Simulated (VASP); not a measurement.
## TiO: single point with PBEsol

The system is TiO.

```
Ti O
1.0
     2.69560    0.00000    0.00000
    -1.34780    2.33446    0.00000
     0.00000    0.00000    3.12900
Ti O
1 1
Direct
  0.66667 0.33333 0.00000
  0.00000 0.00000 0.50000
```

| Item | Value |
| --- | --- |
| Program | VASP 6.6.1 |
| Task | single point |
| Functional | PBEsol |
| Potentials or basis | VASP PAW PBE potentials, release 64 (Ti_sv, O) |
| Cutoff | 520 eV |
| k mesh | 18 × 18 × 16 |
| Occupations | gaussian, width 0.15 eV |
| Spin | no spin polarisation |

```json
{"Pressure": "-10.7 GPa"}
```

Stress tensor (GPa, compression positive):
```
  9.79   0.00   0.00
  0.00   9.79   0.00
  0.00   0.00 -51.73
```

Levels at points of the mesh, in eV from the Fermi level:
| k point | band 5 | band 6 | band 7 | band 8 | band 9 | band 10 | band 11 | band 12 | band 13 | band 14 |
| --- | --- | --- | --- | --- | --- | --- | --- | --- | --- | --- |
| (0.00, 0.00, 0.00) | -20.96 | -5.39 | -3.91 | -3.91 | -3.07 | 1.41 | 1.41 | 2.38 | 2.38 | 2.78 |
| (0.50, 0.00, 0.00) | -19.41 | -8.16 | -6.43 | -3.99 | -2.40 | 1.73 | 2.59 | 2.86 | 3.62 | 6.25 |
| (0.00, 0.00, 0.50) | -20.01 | -8.57 | -3.62 | -3.62 | -0.38 | 0.22 | 0.22 | 2.60 | 2.60 | 7.67 |
| (0.50, 0.00, 0.50) | -19.60 | -7.32 | -6.98 | -5.04 | -1.13 | 1.67 | 2.74 | 3.59 | 3.64 | 8.02 |

It took 3.4 min on 1 thread of AMD EPYC 7R13, with other jobs on the host, peak memory 0.18 GiB.

Caveat: the PAW data sets were made with another functional, which shifts forces and pressure a little; semilocal functionals often make such compounds metallic where correlation or magnetic order opens a gap, which also shifts bond lengths.
